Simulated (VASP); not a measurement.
Write the native input for VASP 6.6.1 that does the following.

```
Task                   : electric field gradients
Functional             : LDA
Potentials or basis    : VASP PAW LDA potentials, release 64 (N)
Cutoff                 : 520 eV
k mesh                 : 16 × 16 × 16
Occupations            : fermi-dirac, width 0.05 eV
Spin                   : no spin polarisation
Dipole correction      : no
Further INCAR settings : ALGO = Normal; EDIFF = 1e-08; NBANDS = 8
```

The structure of N lies in POSCAR:

```
N
1.0
   -1.2185169242      1.2185169242      1.2185169242
    1.2185169242     -1.2185169242      1.2185169242
    1.2185169242      1.2185169242     -1.2185169242
N
1
Direct
    0.0000000000      0.0000000000      0.0000000000
```

One way to write it, as run:

INCAR

```
SYSTEM = N
PREC = Accurate
ENCUT = 520
EDIFF = 1E-8
ISMEAR = -1
SIGMA = 0.05
LREAL = .FALSE.
LASPH = .TRUE.
NELM = 120
ALGO = Normal
ISIF = 2
LWAVE = .FALSE.
LCHARG = .FALSE.
LEFG = .TRUE.
NBANDS = 8
GGA_COMPAT = .FALSE.
```

KPOINTS

```
Automatic mesh
0
G
  16 16 16
  0 0 0
```

Potentials or basis: VASP PAW LDA potentials, release 64 (N).

Command:

```sh
$ cat potpaw_LDA.64/N/POTCAR > POTCAR
$ mpirun -np 1 vasp_std > vasp.out
```

Results of the run:

```
Pressure : -15.1 GPa
```

Caveat: without QUAD_EFG the Cq values of the log hold for a quadrupole moment of 1 mb, not for the nuclei.

It took 5.4 s on 1 thread of Intel Xeon 8259CL, with other jobs on the host, peak memory 0.11 GiB.
